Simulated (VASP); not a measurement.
# AsPb4 (Im-3m) in VASP: single point with PBE

Aim: the single point of AsPb4 with PBE.

All numbers are computed with VASP 6.6.1; they aren't measurements. Logs are shortened: lines on timing, memory, paths and dates and some standing lists are left out, and cuts for length are marked.

**1. The cell of the first run**

Symmetry: Im-3m, No. 229, cubic system. Conventional cell: a = 7.015 Å, b = 7.015 Å, c = 7.015 Å, α = 90.00°, β = 90.00°, γ = 90.00°. As (site symmetry m-3m) has 8 Pb at 3.04 Å within 4.0 Å. Within 4.0 Å of Pb (site symmetry -3m) lie 2 As at 3.04 Å and 6 Pb at 3.51 Å.

**2. Single point, PBE**

File INCAR:

```
  PREC = Accurate
  ENCUT = 500
  EDIFF = 1E-6
  ISMEAR = -1
  SIGMA = 0.1
  LREAL = False
  LASPH = True
  NELM = 120
  ALGO = Normal
  ISIF = 2
  LWAVE = False
  LCHARG = True
  GGA = PE
  LELF = True
  LVHAR = True
  NBANDS = 38
  GGA_COMPAT = False
```

File KPOINTS:

```
regular mesh
0
Gamma
  8 8 8
```

File POSCAR:

```
AsPb4
1.0
   -3.5074266966      3.5074266966      3.5074266966
    3.5074266966     -3.5074266966      3.5074266966
    3.5074266966      3.5074266966     -3.5074266966
As Pb
1 4
Direct
    0.0000000000      0.0000000000      0.0000000000
    0.5000000000      0.5000000000      0.5000000000
    0.5000000000      0.0000000000      0.0000000000
    0.0000000000      0.0000000000      0.5000000000
    0.0000000000      0.5000000000      0.0000000000
```

Potentials or basis: VASP PAW PBE potentials, release 64 (As, Pb_d).

Started as:

```bash
> cat potpaw_PBE.64/As/POTCAR potpaw_PBE.64/Pb_d/POTCAR > POTCAR
> mpirun -np 1 vasp_std > vasp.out
```

OUTCAR:

```text
PREC = Accurate
   ENCUT = 500
   EDIFF = 1E-6
   ISMEAR = -1
   LREAL = False
   LASPH = True
   NELM = 120
   ISIF = 2
   GGA = PE

 ion  position               nearest neighbor table
   1  0.000  0.000  0.000-   2 3.04   3 3.04   4 3.04   5 3.04   4 3.04   5 3.04   3 3.04   2 3.04

   2  0.500  0.500  0.500-   1 3.04   1 3.04   4 3.51   5 3.51   3 3.51   5 3.51   4 3.51   3 3.51

   3  0.500  0.000  0.000-   1 3.04   1 3.04   4 3.51   5 3.51   2 3.51   2 3.51   4 3.51   5 3.51

   4  0.000  0.000  0.500-   1 3.04   1 3.04   3 3.51   5 3.51   2 3.51   5 3.51   3 3.51   2 3.51

   5  0.000  0.500  0.000-   1 3.04   1 3.04   3 3.51   4 3.51   2 3.51   4 3.51   2 3.51   3 3.51

  LATTYP: Found a body centered cubic cell.
 ALAT       =     7.0148533932

  Lattice vectors:

 A1 = (  -3.5074266966,   3.5074266966,   3.5074266966)
 A2 = (   3.5074266966,  -3.5074266966,   3.5074266966)
 A3 = (   3.5074266966,   3.5074266966,  -3.5074266966)

Analysis of symmetry for initial positions (statically):
=====================================================================
 Subroutine PRICEL returns:
 Original cell was already a primitive cell.

 Routine SETGRP: Setting up the symmetry group for a
 body centered cubic supercell.

 Subroutine GETGRP returns: Found 48 space group operations
 (whereof 48 operations were pure point group operations)
 out of a pool of 48 trial point group operations.

The static configuration has the point symmetry O_h .

Analysis of symmetry for dynamics (positions and initial velocities):
=====================================================================
 Subroutine PRICEL returns:
 Original cell was already a primitive cell.

 Routine SETGRP: Setting up the symmetry group for a
 body centered cubic supercell.

 Subroutine GETGRP returns: Found 48 space group operations
 (whereof 48 operations were pure point group operations)
 out of a pool of 48 trial point group operations.

The dynamic configuration has the point symmetry O_h .

 Subroutine INISYM returns: Found 48 space group operations
 (whereof 48 operations are pure point group operations),
 and found     1 'primitive' translations

----------------------------------------------------------------------------------------

                                     Primitive cell

  volume of cell :     172.5940

  direct lattice vectors                    reciprocal lattice vectors
    -3.507426697  3.507426697  3.507426697     0.000000000  0.142554654  0.142554654
     3.507426697 -3.507426697  3.507426697     0.142554654  0.000000000  0.142554654
     3.507426697  3.507426697 -3.507426697     0.142554654  0.142554654  0.000000000

  length of vectors
     6.075041242  6.075041242  6.075041242     0.201602725  0.201602725  0.201602725

  position of ions in fractional coordinates (direct lattice)
     0.000000000  0.000000000  0.000000000
     0.500000000  0.500000000  0.500000000
     0.500000000  0.000000000  0.000000000
     0.000000000  0.000000000  0.500000000
     0.000000000  0.500000000  0.000000000

  ion indices of the primitive-cell ions
   primitive index   ion index
                 1           1
                 2           2
                 3           3
                 4           4
                 5           5

----------------------------------------------------------------------------------------

 KPOINTS: regular mesh

Automatic generation of k-mesh.
 Grid dimensions read from file:
 generate k-points for:    8    8    8

 Generating k-lattice:

  Cartesian coordinates                     Fractional coordinates (reciprocal lattice)
     0.000000000  0.017819332  0.017819332     0.125000000  0.000000000  0.000000000
     0.017819332  0.000000000  0.017819332     0.000000000  0.125000000  0.000000000
     0.017819332  0.017819332  0.000000000     0.000000000  0.000000000  0.125000000

  Length of vectors
     0.025200341  0.025200341  0.025200341

  Shift w.r.t. Gamma in fractional coordinates (k-lattice)
     0.000000000  0.000000000  0.000000000

 Subroutine IBZKPT returns following result:
 ===========================================

 Found     29 irreducible k-points:

 Following reciprocal coordinates:
            Coordinates               Weight
  0.000000  0.000000  0.000000      1.000000
  0.125000  0.000000  0.000000     12.000000
  0.250000  0.000000  0.000000     12.000000
  0.375000  0.000000  0.000000     12.000000
  0.500000  0.000000  0.000000      6.000000
  0.125000  0.125000  0.000000     24.000000
[... 16 lines left out ...]
 -0.250000  0.250000  0.250000      6.000000
 -0.375000  0.375000  0.250000     24.000000
 [... further k-points ...]
   k-points           NKPTS =     29   k-points in BZ     NKDIM =     29   number of bands    NBANDS=     38
   number of dos      NEDOS =    301   number of ions     NIONS =      5
   total plane-waves  NPLWV = 110592
   dimension x,y,z NGX =    48 NGY =   48 NGZ =   48
   dimension x,y,z NGXF=    96 NGYF=   96 NGZF=   96
   ions per type =               1   4
   NGX,Y,Z   is equivalent  to a cutoff of  13.14, 13.14, 13.14 a.u.
   NGXF,Y,Z  is equivalent  to a cutoff of  26.27, 26.27, 26.27 a.u.
 SYSTEM =  unknown system
   PREC   = accura    normal or accurate (medium, high low for compatibility)
   ISTART =      0    job   : 0-new  1-cont  2-samecut
   ICHARG =      2    charge: 1-file 2-atom 10-const
   ISPIN  =      1    spin polarized calculation?
   LNONCOLLINEAR =      F non collinear calculations
   LSORBIT =      F    spin-orbit coupling
   LASPH  =      T    aspherical Exc in radial PAW
   ENCUT  =  500.0 eV  36.75 Ry    6.06 a.u.  11.08 11.08 11.08*2*pi/ulx,y,z
   NELM   =    120;   NELMIN=  2; NELMDL= -5     # of ELM steps
   EDIFF  = 0.1E-05   stopping-criterion for ELM
   LREAL  =      F    real-space projection
   EDIFFG = 0.1E-04   stopping-criterion for IOM
   NSW    =      0    number of steps for IOM
   IBRION =     -1    ionic relax: 0-MD 1-quasi-New 2-CG
   NFREE  =      0    steps in history (QN), initial steepest desc. (CG)
   ISIF   =      2    stress and relaxation
   ISYM   =      2    0-nonsym 1-usesym 2-fastsym
   POTIM  = 0.5000    time-step for ionic-motion
   TEBEG  =    0.0;   TEEND  =   0.0 temperature during run
   PSTRESS=    0.0 pullay stress
   NELECT =      61.0000    total number of electrons
   NUPDOWN=      -1.0000    fix difference up-down
   EMIN   =  10.00;   EMAX   =-10.00  energy-range for DOS
   EFERMI =   0.00;   METHOD = LEGACY
   ISMEAR =    -1;   SIGMA  =   0.10  broadening in eV -4-tet -1-fermi 0-gaus
   EFERMI_NEDOS =   21; number of points for ismear=-14 and -15
   IALGO  =     38    algorithm
   IMIX   =      4    mixing-type and parameters
     AMIX     =   0.40;   BMIX     =  1.00
     AMIX_MAG =   1.60;   BMIX_MAG =  1.00
  volume/ion in A,a.u.               =      34.52       232.94
  Fermi-wavevector in a.u.,A,eV,Ry     =   1.157469  2.187300 18.228206  1.339735
  Thomas-Fermi vector in A             =   2.294080
   LORBIT       =      0    0 simple, 1 ext, 2 COOP (PROOUT), +10 PAW based schemes
   GGA     = PE    functional components
   LHFCALC =     F    Hartree Fock is set to
   AEXX    =    0.0000 exact exchange contribution
   IVDW    =     0    specifies the selected vdW correction
   LEPSILON=     F    determine dielectric tensor
   LRPA    =     F    only Hartree local field effects (RPA)
 non-spin polarized calculation
  energy-cutoff  :      500.00
  volume of cell :      172.59
 maximum number of plane-waves:      4418
 NGX is ok and might be reduce to    48

 number of electron      61.0000014 magnetization

 Free energy of the ion-electron system (eV)
  ---------------------------------------------------
  ext. energy  EPLUGINS =         0.00000000
  ---------------------------------------------------
  free energy    TOTEN  =       -17.97613827 eV

  energy without entropy =      -17.86259500  energy(sigma->0) =      -17.91936664

 E-fermi :   4.9720     XC(G=0):  -9.1408

 val. band max:        4.9284758397   @ k =   0.2500   0.2500   0.1250
 cond. band min:       4.9795727620   @ k =   0.5000   0.0000   0.0000
 fundamental gap:      0.0510969222
 Fermi energy:         4.9719939327

 k-point     1 :       0.0000    0.0000    0.0000
  band No.  band energies     occupation
      1     -12.1250      2.00000
      2     -12.1250      2.00000
      3     -12.1239      2.00000
      4     -12.0139      2.00000
      5     -12.0139      2.00000
      6     -12.0035      2.00000
[... 30 lines left out ...]
     37      10.2351      0.00000
     38      11.2019      0.00000

 k-point     2 :       0.1250    0.0000    0.0000
  band No.  band energies     occupation
      1     -12.1200      2.00000
      2     -12.1131      2.00000
      3     -12.1117      2.00000
      4     -12.0097      2.00000
      5     -12.0081      2.00000
      6     -12.0073      2.00000
[... 30 lines left out ...]
     37      10.2809      0.00000
     38      10.4778      0.00000

 k-point     3 :       0.2500    0.0000    0.0000
  band No.  band energies     occupation
      1     -12.1058      2.00000
      2     -12.0840      2.00000
      3     -12.0731      2.00000
      4     -12.0200      2.00000
      5     -11.9980      2.00000
      6     -11.9895      2.00000
[... 30 lines left out ...]
     37       9.0968      0.00000
     38       9.3432      0.00000

 k-point     4 :       0.3750    0.0000    0.0000
  band No.  band energies     occupation
      1     -12.0850      2.00000
      2     -12.0452      2.00000
      3     -12.0385      2.00000
      4     -12.0141      2.00000
      5     -11.9804      2.00000
      6     -11.9646      2.00000
[... 30 lines left out ...]
     37       8.7020      0.00000
     38       9.6936      0.00000
[... 703 lines left out ...]
      4     -11.9456      2.00000
      5     -11.9385      2.00000
      6     -11.9385      2.00000
[... 30 lines left out ...]
     37       8.1634      0.00000
     38       8.8372      0.00000

 k-point    23 :      -0.2500    0.2500    0.2500
  band No.  band energies     occupation
      1     -12.1180      2.00000
      2     -12.0600      2.00000
      3     -12.0417      2.00000
      4     -12.0417      2.00000
      5     -12.0106      2.00000
      6     -11.9856      2.00000
[... 30 lines left out ...]
     37       9.3097      0.00000
     38       9.7608      0.00000

 k-point    24 :      -0.3750    0.3750    0.2500
  band No.  band energies     occupation
      1     -12.1089      2.00000
      2     -12.0648      2.00000
      3     -12.0558      2.00000
      4     -12.0375      2.00000
      5     -11.9892      2.00000
      6     -11.9841      2.00000
[... 30 lines left out ...]
     37       9.3061      0.00000
     38       9.5490      0.00000

 [... further k-points ...]

------------------------ aborting loop because EDIFF is reached ----------------------------------------

  FORCE on cell =-STRESS in cart. coord.  units (eV):
  Direction    XX          YY          ZZ          XY          YZ          ZX
  --------------------------------------------------------------------------------------
  -------------------------------------------------------------------------------------
  Total       -0.1109047     -0.1109047     -0.1109047     -0.0000000     -0.0000000      0.0000000
  in kB       -1.0295197     -1.0295197     -1.0295197     -0.0000000     -0.0000000      0.0000000
  external PRESSURE =      -1.0295197 kB  Pullay stress =       0.0000000 kB

 VOLUME and BASIS-vectors are now :
 -----------------------------------------------------------------------------
  energy-cutoff  :      500.00
  volume of cell :      172.59
      direct lattice vectors                 reciprocal lattice vectors
    -3.507426697  3.507426697  3.507426697     0.000000000  0.142554654  0.142554654
     3.507426697 -3.507426697  3.507426697     0.142554654  0.000000000  0.142554654
     3.507426697  3.507426697 -3.507426697     0.142554654  0.142554654  0.000000000

 POSITION                                       TOTAL-FORCE (eV/Angst)
 -----------------------------------------------------------------------------------
      0.00000      0.00000      0.00000        -0.000000     -0.000000      0.000000
      1.75371      1.75371      1.75371         0.000000     -0.000000      0.000000
     -1.75371      1.75371      1.75371         0.000000      0.000000     -0.000000
      1.75371      1.75371     -1.75371         0.000000     -0.000000     -0.000000
      1.75371     -1.75371      1.75371        -0.000000      0.000000     -0.000000
 -----------------------------------------------------------------------------------
    total drift:                                0.000000      0.000000     -0.000000

  FREE ENERGIE OF THE ION-ELECTRON SYSTEM (eV)
  ---------------------------------------------------
  free  energy   TOTEN  =       -17.9761382683 eV

  energy  without entropy=      -17.8625950020  energy(sigma->0) =      -17.91936664
```

It took 2.9 min on 1 thread of Intel Xeon (Emerald Rapids), shared host; peak memory 0.4 GiB.

What came out:

| Item | Value |
| --- | --- |
| Free energy | -17.9761 eV |
| Pressure | -0.1 GPa |
| Band gap on the k mesh | zero (an odd number of electrons rules out a gap without spin polarisation) |

Caveat: spin-orbit coupling is left out, which moves the levels of the heavy elements.

The gap in the log of VASP goes by the Fermi energy; the results here count the filled bands.